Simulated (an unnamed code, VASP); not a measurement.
**Two plane-wave programs on WC**

Contents of INCAR:

```
ALGO = Normal
EDIFF = 1E-8
ENCUT = 520
GGA = PE
ISIF = 2
ISMEAR = -1
ISPIN = 2
LASPH = T
LCHARG = F
LEFG = T
LMAXMIX = 4
LORBIT = 11
LREAL = F
LWAVE = F
MAGMOM = 2 0
NBANDS = 20
NELM = 150
PREC = Accurate
SIGMA = 0.02
```

KPOINTS

```
k-points
0
Gamma
  17 17 15
```

File POSCAR:

```
WC
1.0
    2.8982000000      0.0000000000      0.0000000000
   -1.4491000000      2.5099148252      0.0000000000
    0.0000000000      0.0000000000      2.8314000000
W C
1 1
Direct
    0.0000000000      0.0000000000      0.0000000000
    0.6666666667      0.3333333333      0.5000000000
```

Input for the unnamed code:

```yaml
crystal:
  lattice:
    - [2.8982, 0.0, 0.0]
    - [-1.4491, 2.5099148252, 0.0]
    - [0.0, 0.0, 2.8314]
  atoms:
    - { symbol: W, position: [0.0, 0.0, 0.0], spin: 2.0 }
    - { symbol: C, position: [0.6666666667, 0.3333333333, 0.5] }
magnetization:
  spin_polarized: true
kpoints:
  mp_grid: { grid: [17, 17, 15] }
scf:
  occupations: { method: fermi_dirac, width: 0.02 }
hamiltonian:
  xc: pbe
  pseudopotentials: { kind: paw }
output:
  forces: true
  stress: true
  populations: true
  efg: { contact_densities: true }
```

Alike in both runs: task electric field gradients; functional PBE; k mesh 17 × 17 × 15; occupations fermi-dirac, width 0.02 eV; collinear spin.

|  | VASP | unnamed code |
| --- | --- | --- |
| version | VASP 6.6.1 | unnamed code |
| potentials or method | VASP PAW PBE potentials, release 64 (W_sv, C) | plane-wave PAW, scalar-relativistic |
| plane-wave cutoff (eV) | 520 | 420 |
| valence electrons in the cell | 18 | 18 |

```tsv
	VASP	unnamed code	unnamed code less VASP
pressure (GPa)	9.8	8.6	-1.17
traceless stress, the component that is largest in VASP (GPa)	-0.33	-0.53	-0.204
net moment per atom (μB)	0.00	0.00	0.000
size of Vzz on the site where it differs most (V/Å²)	142.3	137.6	-4.72
```

The unnamed code's warnings: seeded moment not kept.

Spin-orbit coupling is off throughout.

Time and hardware:

|  | unnamed code | VASP |
| --- | --- | --- |
| wall time | 14 s | not given |
| run on | 1 thread | 1 core |
| processor | Intel Xeon 6975P-C (Granite Rapids) | virtual AMD Turin |
| launch command | `dft run input.yaml --threads 1 --pin off --max-ram 3072MiB --backend cpu --events-out ev --progress --plain --runs-dir out` | `mpirun -np 1 vasp_std > vasp.out` |

Each run was timed once on a shared host, so it is rough. A run may also have computed things that aren't shown. The unnamed code was a development build.
